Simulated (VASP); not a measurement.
# SiSbSe (P-6m2) in VASP: notebook

The runs below take SiSbSe through single point, relaxation of cell and atoms, with PBE.

Everything below comes from runs of VASP 6.6.1. Logs are shortened: lines on timing, memory, paths and dates and some standing lists are left out, and cuts for length are marked.

### 1 The cell of the first run

Symmetry: P-6m2, No. 187, hexagonal system. Conventional cell: a = 4.400 Å, b = 4.400 Å, c = 5.716 Å, α = 90.00°, β = 90.00°, γ = 120.00°. Si (site symmetry -6m2) has 3 Se at 2.54 Å within 3.4 Å. Sb (site symmetry -6m2) has 2 Se at 2.86 Å and 6 Si at 3.82 Å within 3.9 Å. Se (site symmetry -6m2) has 3 Si at 2.54 Å and 2 Sb at 2.86 Å within 3.4 Å.

The cell was generated, and may not be a known phase.

### 2 Single point, PBE

The input, INCAR:

```
SYSTEM = SiSbSe
PREC = Accurate
ENCUT = 500
EDIFF = 1E-6
ISMEAR = 0
SIGMA = 0.2
LREAL = .FALSE.
LASPH = .TRUE.
NELM = 120
ALGO = Normal
ISIF = 2
LWAVE = .FALSE.
LCHARG = .FALSE.
GGA = PE
NBANDS = 14
GGA_COMPAT = .FALSE.
```

The input, KPOINTS:

```
Automatic mesh
0
G
  5 5 4
  0 0 0
```

The input, POSCAR:

```
SiSbSe
1.0
    4.4001869629      0.0000000000      0.0000000000
   -2.2000934815      3.8106736913      0.0000000000
    0.0000000000      0.0000000000      5.7163509905
Si Sb Se
1 1 1
Direct
    0.0000000000      0.0000000000      0.0000000000
    0.3333333333      0.6666666667      0.5000000000
    0.3333333333      0.6666666667      0.0000000000
```

Potentials or basis: VASP PAW PBE potentials, release 64 (Si, Sb, Se).

Command:

```sh
$ cat potpaw_PBE.64/Si/POTCAR potpaw_PBE.64/Sb/POTCAR potpaw_PBE.64/Se/POTCAR > POTCAR
$ mpirun -np 1 vasp_std > vasp.out
```

OUTCAR:

```text
SYSTEM = SiSbSe
   PREC = Accurate
   ENCUT = 500
   EDIFF = 1E-6
   ISMEAR = 0
   LREAL = .FALSE.
   LASPH = .TRUE.
   NELM = 120
   ISIF = 2
   GGA = PE

 ion  position               nearest neighbor table
   1  0.000  0.000  0.000-   3 2.54   3 2.54   3 2.54
   2  0.333  0.667  0.500-   3 2.86   3 2.86
   3  0.333  0.667  0.000-   1 2.54   1 2.54   1 2.54   2 2.86   2 2.86

  LATTYP: Found a hexagonal cell.
 ALAT       =     4.4001869629
 C/A-ratio  =     1.2991154782

  Lattice vectors:

 A1 = (   4.4001869629,   0.0000000000,   0.0000000000)
 A2 = (  -2.2000934815,   3.8106736913,   0.0000000000)
 A3 = (   0.0000000000,   0.0000000000,   5.7163509905)

Analysis of symmetry for initial positions (statically):
=====================================================================
 Subroutine PRICEL returns:
 Original cell was already a primitive cell.

 Routine SETGRP: Setting up the symmetry group for a
 hexagonal supercell.

 Subroutine GETGRP returns: Found 12 space group operations
 (whereof 12 operations were pure point group operations)
 out of a pool of 24 trial point group operations.

The static configuration has the point symmetry D_3h.

Analysis of symmetry for dynamics (positions and initial velocities):
=====================================================================
 Subroutine PRICEL returns:
 Original cell was already a primitive cell.

 Routine SETGRP: Setting up the symmetry group for a
 hexagonal supercell.

 Subroutine GETGRP returns: Found 12 space group operations
 (whereof 12 operations were pure point group operations)
 out of a pool of 24 trial point group operations.

The dynamic configuration has the point symmetry D_3h.

 Subroutine INISYM returns: Found 12 space group operations
 (whereof 12 operations are pure point group operations),
 and found     1 'primitive' translations

----------------------------------------------------------------------------------------

                                     Primitive cell

  volume of cell :      95.8499

  direct lattice vectors                    reciprocal lattice vectors
     4.400186963  0.000000000  0.000000000     0.227263071  0.131210395  0.000000000
    -2.200093482  3.810673691  0.000000000     0.000000000  0.262420790  0.000000000
     0.000000000  0.000000000  5.716350990     0.000000000  0.000000000  0.174936774

  length of vectors
     4.400186963  4.400186963  5.716350990     0.262420790  0.262420790  0.174936774

  position of ions in fractional coordinates (direct lattice)
     0.000000000  0.000000000  0.000000000
     0.333333333  0.666666667  0.500000000
     0.333333333  0.666666667  0.000000000

  ion indices of the primitive-cell ions
   primitive index   ion index
                 1           1
                 2           2
                 3           3

----------------------------------------------------------------------------------------

 KPOINTS: Automatic mesh

Automatic generation of k-mesh.
 Grid dimensions read from file:
 generate k-points for:    5    5    4

 Generating k-lattice:

  Cartesian coordinates                     Fractional coordinates (reciprocal lattice)
     0.045452614  0.026242079  0.000000000     0.200000000 -0.000000000  0.000000000
     0.000000000  0.052484158  0.000000000     0.000000000  0.200000000  0.000000000
     0.000000000  0.000000000  0.043734193     0.000000000  0.000000000  0.250000000

  Length of vectors
     0.052484158  0.052484158  0.043734193

  Shift w.r.t. Gamma in fractional coordinates (k-lattice)
     0.000000000  0.000000000  0.000000000

 Subroutine IBZKPT returns following result:
 ===========================================

 Found     15 irreducible k-points:

 Following reciprocal coordinates:
            Coordinates               Weight
  0.000000  0.000000  0.000000      1.000000
  0.200000  0.000000  0.000000      6.000000
  0.400000  0.000000  0.000000      6.000000
  0.200000  0.200000  0.000000      6.000000
  0.400000  0.200000  0.000000      6.000000
  0.000000  0.000000  0.250000      2.000000
  0.200000  0.000000  0.250000     12.000000
  0.400000  0.000000  0.250000     12.000000
  0.200000  0.200000  0.250000     12.000000
  0.400000  0.200000  0.250000     12.000000
  0.000000  0.000000  0.500000      1.000000
  0.200000  0.000000  0.500000      6.000000
  0.400000  0.000000  0.500000      6.000000
  0.200000  0.200000  0.500000      6.000000
  0.400000  0.200000  0.500000      6.000000
   k-points           NKPTS =     15   k-points in BZ     NKDIM =     15   number of bands    NBANDS=     14
   number of dos      NEDOS =    301   number of ions     NIONS =      3
   total plane-waves  NPLWV =  43008
   dimension x,y,z NGX =    32 NGY =   32 NGZ =   42
   dimension x,y,z NGXF=    64 NGYF=   64 NGZF=   84
   ions per type =               1   1   1
   NGX,Y,Z   is equivalent  to a cutoff of  12.09, 12.09, 12.21 a.u.
   NGXF,Y,Z  is equivalent  to a cutoff of  24.18, 24.18, 24.43 a.u.
 SYSTEM =  SiSbSe
   PREC   = accura    normal or accurate (medium, high low for compatibility)
   ISTART =      0    job   : 0-new  1-cont  2-samecut
   ICHARG =      2    charge: 1-file 2-atom 10-const
   ISPIN  =      1    spin polarized calculation?
   LNONCOLLINEAR =      F non collinear calculations
   LSORBIT =      F    spin-orbit coupling
   LASPH  =      T    aspherical Exc in radial PAW
   ENCUT  =  500.0 eV  36.75 Ry    6.06 a.u.   8.02  8.02 10.42*2*pi/ulx,y,z
   NELM   =    120;   NELMIN=  2; NELMDL= -5     # of ELM steps
   EDIFF  = 0.1E-05   stopping-criterion for ELM
   LREAL  =      F    real-space projection
   EDIFFG = 0.1E-04   stopping-criterion for IOM
   NSW    =      0    number of steps for IOM
   IBRION =     -1    ionic relax: 0-MD 1-quasi-New 2-CG
   NFREE  =      0    steps in history (QN), initial steepest desc. (CG)
   ISIF   =      2    stress and relaxation
   ISYM   =      2    0-nonsym 1-usesym 2-fastsym
   POTIM  = 0.5000    time-step for ionic-motion
   TEBEG  =    0.0;   TEEND  =   0.0 temperature during run
   PSTRESS=    0.0 pullay stress
   NELECT =      15.0000    total number of electrons
   NUPDOWN=      -1.0000    fix difference up-down
   EMIN   =  10.00;   EMAX   =-10.00  energy-range for DOS
   EFERMI =   0.00;   METHOD = LEGACY
   ISMEAR =     0;   SIGMA  =   0.20  broadening in eV -4-tet -1-fermi 0-gaus
   EFERMI_NEDOS =   21; number of points for ismear=-14 and -15
   IALGO  =     38    algorithm
   IMIX   =      4    mixing-type and parameters
     AMIX     =   0.40;   BMIX     =  1.00
     AMIX_MAG =   1.60;   BMIX_MAG =  1.00
  volume/ion in A,a.u.               =      31.95       215.61
  Fermi-wavevector in a.u.,A,eV,Ry     =   0.882215  1.667145 10.589470  0.778304
  Thomas-Fermi vector in A             =   2.002817
   LORBIT       =      0    0 simple, 1 ext, 2 COOP (PROOUT), +10 PAW based schemes
   GGA     = PE    functional components
   LHFCALC =     F    Hartree Fock is set to
   AEXX    =    0.0000 exact exchange contribution
   IVDW    =     0    specifies the selected vdW correction
   LEPSILON=     F    determine dielectric tensor
   LRPA    =     F    only Hartree local field effects (RPA)
 non-spin polarized calculation
 Gauss-broadening in eV      SIGMA  =   0.20
  energy-cutoff  :      500.00
  volume of cell :       95.85
 maximum number of plane-waves:      2444
   NGX = 17   NGY = 17   NGZ = 21

 number of electron      15.0000001 magnetization

 Free energy of the ion-electron system (eV)
  ---------------------------------------------------
  ext. energy  EPLUGINS =         0.00000000
  ---------------------------------------------------
  free energy    TOTEN  =       -10.69965028 eV

  energy without entropy =      -10.63514889  energy(sigma->0) =      -10.66739959

 E-fermi :   3.5933     XC(G=0):  -8.4456

 val. band max:        3.5670275243   @ k =   0.4000   0.0000   0.0000
 cond. band min:       3.6265383956   @ k =   0.2000   0.2000   0.5000
 fundamental gap:      0.0595108713
 Fermi energy:         3.5933165826

 k-point     1 :       0.0000    0.0000    0.0000
  band No.  band energies     occupation
      1     -10.9249      2.00000
      2      -4.9290      2.00000
      3      -2.0858      2.00000
      4      -1.2493      2.00000
      5      -0.4212      2.00000
      6      -0.4212      2.00000
      7       4.7062      0.00000
      8       4.7062      0.00000
      9       5.2834      0.00000
     10       5.2834      0.00000
     11       5.3842      0.00000
     12       8.0929      0.00000
     13       8.7920      0.00000
     14      10.2652      0.00000

 k-point     2 :       0.2000    0.0000    0.0000
  band No.  band energies     occupation
      1     -10.7678      2.00000
      2      -4.7672      2.00000
      3      -3.0711      2.00000
      4      -1.9028      2.00000
      5      -0.7086      2.00000
      6       1.3286      2.00000
      7       3.6740      0.56839
      8       4.6191      0.00000
      9       4.6558      0.00000
     10       5.1509      0.00000
     11       6.0337      0.00000
     12       8.2144      0.00000
     13       9.6904      0.00000
     14       9.8583      0.00000

 k-point     3 :       0.4000    0.0000    0.0000
  band No.  band energies     occupation
      1     -10.4739      2.00000
      2      -4.4880      2.00000
      3      -4.4329      2.00000
      4      -1.5512      2.00000
      5      -1.0822      2.00000
      6       1.7652      2.00000
      7       2.5602      2.00000
      8       3.5670      1.14747
      9       4.3404      0.00000
     10       6.8528      0.00000
     11       8.1171      0.00000
     12       8.4409      0.00000
     13       9.0941      0.00000
     14       9.3086      0.00000

 k-point     4 :       0.2000    0.2000    0.0000
  band No.  band energies     occupation
      1     -10.5358      2.00000
      2      -4.5302      2.00000
      3      -4.1573      2.00000
      4      -1.6269      2.00000
      5      -1.3530      2.00000
      6       2.6363      2.00000
      7       2.8963      2.00000
      8       3.8102      0.12505
      9       3.9553      0.01047
     10       5.2806      0.00000
     11       8.0492      0.00000
     12       8.0605      0.00000
     13       8.5351      0.00000
     14      10.6886      0.00000

 k-point     5 :       0.4000    0.2000    0.0000
  band No.  band energies     occupation
      1     -10.3731      2.00000
      2      -4.6851      2.00000
      3      -4.3646      2.00000
      4      -1.7448      2.00000
      5      -1.4280      2.00000
      6       2.3593      2.00000
      7       3.3599      1.90116
      8       3.3765      1.87469
      9       3.5149      1.42092
     10       6.3269      0.00000
     11       7.4814      0.00000
[... 123 lines left out ...]
 k-point    13 :       0.4000    0.0000    0.5000
  band No.  band energies     occupation
      1     -10.3755      2.00000
      2      -5.5510      2.00000
      3      -4.3762      2.00000
      4      -0.9724      2.00000
      5       1.0841      2.00000
      6       1.9876      2.00000
      7       2.0439      2.00000
      8       3.6604      0.63507
      9       3.6979      0.45970
     10       5.2388      0.00000
     11       6.8275      0.00000
     12       8.1521      0.00000
     13       8.9571      0.00000
     14      10.1094      0.00000

 k-point    14 :       0.2000    0.2000    0.5000
  band No.  band energies     occupation
      1     -10.4368      2.00000
      2      -5.6173      2.00000
      3      -4.0852      2.00000
      4      -1.2269      2.00000
      5       1.4967      2.00000
      6       1.9275      2.00000
      7       2.8031      2.00000
      8       3.1477      1.99837
      9       3.6265      0.81428
     10       5.2544      0.00000
     11       5.8135      0.00000
     12       8.0437      0.00000
     13      10.0053      0.00000
     14      10.5716      0.00000

 k-point    15 :       0.4000    0.2000    0.5000
  band No.  band energies     occupation
      1     -10.2754      2.00000
      2      -5.4451      2.00000
      3      -4.6114      2.00000
      4      -1.6053      2.00000
      5       1.0778      2.00000
      6       2.0955      2.00000
      7       2.5574      2.00000
      8       3.4311      1.74854
      9       3.8102      0.12507
     10       5.6942      0.00000
     11       6.3494      0.00000
     12       8.5029      0.00000
     13       9.9719      0.00000
     14      10.4009      0.00000

------------------------ aborting loop because EDIFF is reached ----------------------------------------

  FORCE on cell =-STRESS in cart. coord.  units (eV):
  Direction    XX          YY          ZZ          XY          YZ          ZX
  --------------------------------------------------------------------------------------
  -------------------------------------------------------------------------------------
  Total        0.1621612      0.1621612      0.3803148     -0.0000000     -0.0000000     -0.0000000
  in kB        2.7106015      2.7106015      6.3571432     -0.0000000     -0.0000000     -0.0000000
  external PRESSURE =       3.9261154 kB  Pullay stress =       0.0000000 kB

 VOLUME and BASIS-vectors are now :
 -----------------------------------------------------------------------------
  energy-cutoff  :      500.00
  volume of cell :       95.85
      direct lattice vectors                 reciprocal lattice vectors
     4.400186963  0.000000000  0.000000000     0.227263071  0.131210395  0.000000000
    -2.200093482  3.810673691  0.000000000     0.000000000  0.262420790  0.000000000
     0.000000000  0.000000000  5.716350990     0.000000000  0.000000000  0.174936774

 POSITION                                       TOTAL-FORCE (eV/Angst)
 -----------------------------------------------------------------------------------
      0.00000      0.00000      0.00000        -0.000000      0.000000      0.000000
     -0.00000      2.54045      2.85818        -0.000000      0.000000      0.000000
     -0.00000      2.54045      0.00000         0.000000     -0.000000      0.000000
 -----------------------------------------------------------------------------------
    total drift:                                0.000000     -0.000000     -0.000000

  FREE ENERGIE OF THE ION-ELECTRON SYSTEM (eV)
  ---------------------------------------------------
  free  energy   TOTEN  =       -10.6996502810 eV

  energy  without entropy=      -10.6351488896  energy(sigma->0) =      -10.66739959
```

Run time: 27 s. Hardware: 1 thread of Intel Xeon 8481C, shared host; peak memory 0.2 GiB.

What came out:

| Quantity | Value |
| --- | --- |
| Free energy | -10.6997 eV |
| Pressure | 0.4 GPa |
| Band gap on the k mesh | zero (an odd number of electrons rules out a gap without spin polarisation) |

Caveat: spin-orbit coupling is left out, which moves the levels of the heavy elements; an odd number of electrons without spin polarisation forces a metal; a magnetic or distorted state may lie lower.

(Continued in part 2 of 3.)

The gap in the log of VASP goes by the Fermi energy; the results here count the filled bands.